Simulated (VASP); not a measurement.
Runs of VASP 6.6.1 on Ni. The structure is that of space group P6_3/mmc (No. 194), or close to it. The cells are those of the table. This isn't the form of Ni at room conditions, which is fcc.

| cell | k mesh | gap on the mesh (eV) | pressure (GPa) | moment (μB) |
| --- | --- | --- | --- | --- |
| a = 2.385, b = 2.385, c = 3.919 Å, angles 90.0, 90.0, 120.0°, 2 atoms | 17 × 17 × 9 | none | 11.3 | (a) |
| a = 2.510, b = 2.510, c = 4.126 Å, angles 90.0, 90.0, 120.0°, 2 atoms | 17 × 17 × 9 | none | -21.3 | 1.25 |
| a = 2.417, b = 2.417, c = 3.973 Å, angles 90.0, 90.0, 120.0°, 2 atoms | 14 × 14 × 8 | none | -0.2 | 1.07 |
| a = 2.317, b = 2.317, c = 3.807 Å, angles 90.0, 90.0, 120.0°, 2 atoms | 17 × 17 × 9 | none | 43.5 | 1.08 |
| a = 2.449, b = 2.449, c = 4.025 Å, angles 90.0, 90.0, 120.0°, 2 atoms | 17 × 17 × 9 | none | (b) | (c) |

Alike in all rows: task single point; level LDA; potentials or basis VASP PAW LDA potentials, release 64 (Ni); spin collinear, ferromagnetic start; cutoff (eV) 520; smearing fermi-dirac 0.05 eV.

Problem. Fill in the values left out.

Solution. (a) 1.14; (b) -8.8; (c) 1.20.

Caveats: the cell stands under pressure (at least some runs); the cell stands under tension (at least some runs).

A gap of «none» marks levels without a gap at the run's occupations.

Cost: 5 timed runs behind this (LDA single point; inputs of 2 atoms) took 47 s to 4.6 min of wall time each (median 58 s), on one MPI rank of AMD EPYC 7R43 (Zen 3) or AMD EPYC 9R45 (Zen 5). Launch command: `mpirun -np 1 vasp_std > vasp.out`. The hosts were shared with other jobs, which can slow a run.
